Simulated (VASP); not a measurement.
# Be (Fd-3m) in VASP: further runs, part 2 of 2

VASP 6.6.1. The steps go on from the part before.

### Step 3. Single point, PBE

Contents of INCAR:

```
ALGO = Normal
EDIFF = 1E-6
ENCUT = 600
GGA = PE
GGA_COMPAT = False
ISIF = 2
ISMEAR = -1
LASPH = True
LCHARG = True
LELF = True
LREAL = False
LVHAR = True
LWAVE = False
NBANDS = 9
NELM = 120
PREC = Accurate
SIGMA = 0.08
```

Contents of KPOINTS:

```
k-points
0
Gamma
  13 13 13
```

Contents of POSCAR:

```
Be
1.0
    0.0000000000      2.4484684234      2.4484684234
    2.4484684234      0.0000000000      2.4484684234
    2.4484684234      2.4484684234      0.0000000000
Be
2
Direct
    0.0000000000      0.0000000000      0.0000000000
    0.2500000000      0.2500000000      0.2500000000
```

Potentials or basis: VASP PAW PBE potentials, release 64 (Be).

Command:

```bash
cat potpaw_PBE.64/Be/POTCAR > POTCAR
mpirun -np 1 vasp_std > vasp.out
```

OUTCAR:

```text
EDIFF = 1E-6
   ENCUT = 600
   GGA = PE
   ISIF = 2
   ISMEAR = -1
   LASPH = True
   LREAL = False
   NELM = 120
   PREC = Accurate

 ion  position               nearest neighbor table
   1  0.000  0.000  0.000-   2 2.12   2 2.12   2 2.12   2 2.12
   2  0.250  0.250  0.250-   1 2.12   1 2.12   1 2.12   1 2.12

  LATTYP: Found a face centered cubic cell.
 ALAT       =     4.8969368468

  Lattice vectors:

 A1 = (   0.0000000000,   2.4484684234,   2.4484684234)
 A2 = (   2.4484684234,   0.0000000000,   2.4484684234)
 A3 = (   2.4484684234,   2.4484684234,   0.0000000000)

Analysis of symmetry for initial positions (statically):
=====================================================================
 Subroutine PRICEL returns:
 Original cell was already a primitive cell.

 Routine SETGRP: Setting up the symmetry group for a
 face centered cubic supercell.

 Subroutine GETGRP returns: Found 48 space group operations
 (whereof 24 operations were pure point group operations)
 out of a pool of 48 trial point group operations.

The static configuration has the point symmetry T_d .
 The point group associated with its full space group is O_h .

Analysis of symmetry for dynamics (positions and initial velocities):
=====================================================================
 Subroutine PRICEL returns:
 Original cell was already a primitive cell.

 Routine SETGRP: Setting up the symmetry group for a
 face centered cubic supercell.

 Subroutine GETGRP returns: Found 48 space group operations
 (whereof 24 operations were pure point group operations)
 out of a pool of 48 trial point group operations.

The dynamic configuration has the point symmetry T_d .
 The point group associated with its full space group is O_h .

 Subroutine INISYM returns: Found 48 space group operations
 (whereof 24 operations are pure point group operations),
 and found     1 'primitive' translations

----------------------------------------------------------------------------------------

                                     Primitive cell

  volume of cell :      29.3571

  direct lattice vectors                    reciprocal lattice vectors
     0.000000000  2.448468423  2.448468423    -0.204209291  0.204209291  0.204209291
     2.448468423  0.000000000  2.448468423     0.204209291 -0.204209291  0.204209291
     2.448468423  2.448468423  0.000000000     0.204209291  0.204209291 -0.204209291

  length of vectors
     3.462657251  3.462657251  3.462657251     0.353700867  0.353700867  0.353700867

  position of ions in fractional coordinates (direct lattice)
     0.000000000  0.000000000  0.000000000
     0.250000000  0.250000000  0.250000000

  ion indices of the primitive-cell ions
   primitive index   ion index
                 1           1
                 2           2

----------------------------------------------------------------------------------------

 KPOINTS: k-points

Automatic generation of k-mesh.
 Grid dimensions read from file:
 generate k-points for:   13   13   13

 Generating k-lattice:

  Cartesian coordinates                     Fractional coordinates (reciprocal lattice)
    -0.015708407  0.015708407  0.015708407     0.076923077  0.000000000  0.000000000
     0.015708407 -0.015708407  0.015708407     0.000000000  0.076923077  0.000000000
     0.015708407  0.015708407 -0.015708407     0.000000000  0.000000000  0.076923077

  Length of vectors
     0.027207759  0.027207759  0.027207759

  Shift w.r.t. Gamma in fractional coordinates (k-lattice)
     0.000000000  0.000000000  0.000000000

 Subroutine IBZKPT returns following result:
 ===========================================

 Found     84 irreducible k-points:

 Following reciprocal coordinates:
            Coordinates               Weight
  0.000000  0.000000  0.000000      1.000000
  0.076923  0.000000  0.000000      8.000000
  0.153846  0.000000  0.000000      8.000000
  0.230769  0.000000  0.000000      8.000000
  0.307692  0.000000  0.000000      8.000000
  0.384615  0.000000  0.000000      8.000000
[... 16 lines left out ...]
  0.384615  0.153846  0.000000     24.000000
  0.461538  0.153846  0.000000     24.000000
 [... further k-points ...]
   k-points           NKPTS =     84   k-points in BZ     NKDIM =     84   number of bands    NBANDS=      9
   number of dos      NEDOS =    301   number of ions     NIONS =      2
   total plane-waves  NPLWV =  21952
   dimension x,y,z NGX =    28 NGY =   28 NGZ =   28
   dimension x,y,z NGXF=    56 NGYF=   56 NGZF=   56
   ions per type =               2
   NGX,Y,Z   is equivalent  to a cutoff of  13.44, 13.44, 13.44 a.u.
   NGXF,Y,Z  is equivalent  to a cutoff of  26.89, 26.89, 26.89 a.u.
 SYSTEM =  unknown system
   PREC   = accura    normal or accurate (medium, high low for compatibility)
   ISTART =      0    job   : 0-new  1-cont  2-samecut
   ICHARG =      2    charge: 1-file 2-atom 10-const
   ISPIN  =      1    spin polarized calculation?
   LNONCOLLINEAR =      F non collinear calculations
   LSORBIT =      F    spin-orbit coupling
   LASPH  =      T    aspherical Exc in radial PAW
   ENCUT  =  600.0 eV  44.10 Ry    6.64 a.u.   6.92  6.92  6.92*2*pi/ulx,y,z
   NELM   =    120;   NELMIN=  2; NELMDL= -5     # of ELM steps
   EDIFF  = 0.1E-05   stopping-criterion for ELM
   LREAL  =      F    real-space projection
   EDIFFG = 0.1E-04   stopping-criterion for IOM
   NSW    =      0    number of steps for IOM
   IBRION =     -1    ionic relax: 0-MD 1-quasi-New 2-CG
   NFREE  =      0    steps in history (QN), initial steepest desc. (CG)
   ISIF   =      2    stress and relaxation
   ISYM   =      2    0-nonsym 1-usesym 2-fastsym
   POTIM  = 0.5000    time-step for ionic-motion
   TEBEG  =    0.0;   TEEND  =   0.0 temperature during run
   PSTRESS=    0.0 pullay stress
   NELECT =       4.0000    total number of electrons
   NUPDOWN=      -1.0000    fix difference up-down
   EMIN   =  10.00;   EMAX   =-10.00  energy-range for DOS
   EFERMI =   0.00;   METHOD = LEGACY
   ISMEAR =    -1;   SIGMA  =   0.08  broadening in eV -4-tet -1-fermi 0-gaus
   EFERMI_NEDOS =   21; number of points for ismear=-14 and -15
   IALGO  =     38    algorithm
   IMIX   =      4    mixing-type and parameters
     AMIX     =   0.40;   BMIX     =  1.00
     AMIX_MAG =   1.60;   BMIX_MAG =  1.00
  volume/ion in A,a.u.               =      14.68        99.06
  Fermi-wavevector in a.u.,A,eV,Ry     =   0.842410  1.591925  9.655443  0.709655
  Thomas-Fermi vector in A             =   1.957112
   LORBIT       =      0    0 simple, 1 ext, 2 COOP (PROOUT), +10 PAW based schemes
   GGA     = PE    functional components
   LHFCALC =     F    Hartree Fock is set to
   AEXX    =    0.0000 exact exchange contribution
   IVDW    =     0    specifies the selected vdW correction
   LEPSILON=     F    determine dielectric tensor
   LRPA    =     F    only Hartree local field effects (RPA)
 non-spin polarized calculation
  energy-cutoff  :      600.00
  volume of cell :       29.36
 maximum number of plane-waves:       992
   NGX = 13   NGY = 13   NGZ = 13

 number of electron       4.0000000 magnetization

 Free energy of the ion-electron system (eV)
  ---------------------------------------------------
  ext. energy  EPLUGINS =         0.00000000
  ---------------------------------------------------
  free energy    TOTEN  =        -4.27548717 eV

  energy without entropy =       -4.25815036  energy(sigma->0) =       -4.26681876

 E-fermi :   1.7665     XC(G=0):  -8.5480

 val. band max:        1.7569279552   @ k =  -0.4615   0.3846   0.1538
 cond. band min:       1.7837463050   @ k =  -0.3846   0.3077   0.0769
 fundamental gap:      0.0268183498
 Fermi energy:         1.7665029460

 k-point     1 :       0.0000    0.0000    0.0000
  band No.  band energies     occupation
      1      -5.5061      2.00000
      2       6.5507      0.00000
      3       6.5507      0.00000
      4       6.5507      0.00000
      5       9.0829      0.00000
      6       9.0829      0.00000
      7       9.0829      0.00000
      8      15.8001      0.00000
      9      16.1583      0.00000
[... 265 lines left out ...]
 k-point    24 :       0.4615    0.1538    0.0000
  band No.  band energies     occupation
      1      -2.6891      2.00000
      2      -0.1100      2.00000
      3       3.9063      0.00000
      4       4.0335      0.00000
      5       9.3670      0.00000
      6      11.8366      0.00000
      7      12.6634      0.00000
      8      13.9750      0.00000
      9      16.9002      0.00000

 [... further k-points ...]

------------------------ aborting loop because EDIFF is reached ----------------------------------------

  FORCE on cell =-STRESS in cart. coord.  units (eV):
  Direction    XX          YY          ZZ          XY          YZ          ZX
  --------------------------------------------------------------------------------------
  -------------------------------------------------------------------------------------
  Total        0.0048676      0.0048676      0.0048676     -0.0000000      0.0000000     -0.0000000
  in kB        0.2656530      0.2656530      0.2656530     -0.0000000      0.0000000     -0.0000000
  external PRESSURE =       0.2656530 kB  Pullay stress =       0.0000000 kB

 VOLUME and BASIS-vectors are now :
 -----------------------------------------------------------------------------
  energy-cutoff  :      600.00
  volume of cell :       29.36
      direct lattice vectors                 reciprocal lattice vectors
     0.000000000  2.448468423  2.448468423    -0.204209291  0.204209291  0.204209291
     2.448468423  0.000000000  2.448468423     0.204209291 -0.204209291  0.204209291
     2.448468423  2.448468423  0.000000000     0.204209291  0.204209291 -0.204209291

 POSITION                                       TOTAL-FORCE (eV/Angst)
 -----------------------------------------------------------------------------------
      0.00000      0.00000      0.00000        -0.000000     -0.000000     -0.000000
      1.22423      1.22423      1.22423         0.000000      0.000000      0.000000
 -----------------------------------------------------------------------------------
    total drift:                                0.000000      0.000000     -0.000000

  FREE ENERGIE OF THE ION-ELECTRON SYSTEM (eV)
  ---------------------------------------------------
  free  energy   TOTEN  =        -4.2754871733 eV

  energy  without entropy=       -4.2581503553  energy(sigma->0) =       -4.26681876
```

stdout:

```text
POSCAR found type information on POSCAR Be
 POSCAR found :  1 types and       2 ions
 scaLAPACK will be used
 LDA part: xc-table for (Slater+PW92), standard interpolation
 POSCAR, INCAR and KPOINTS ok, starting setup
 FFT: planning ... GRIDC
 FFT: planning ... GRID_SOFT
 FFT: planning ... GRID
 WAVECAR not read
 entering main loop
```

Wall time 18 s (1 thread of Intel Xeon 8481C, shared host); peak memory 0.16 GiB.

Results:

```yaml
Free_energy: -4.2755 eV
Pressure: 0.0 GPa
Band_gap_on_the_k_mesh: zero (bands 2 and 3 overlap by 6.10 eV)
```

Levels at points of the mesh, in eV from the Fermi level:
```csv
k point,band 1,band 2,band 3,band 4,band 5,band 6,band 7
"(0.00, 0.00, 0.00)",-7.27,4.78,4.78,4.78,7.32,7.32,7.32
```

The gap in the log of VASP goes by the Fermi energy; the results here count the filled bands.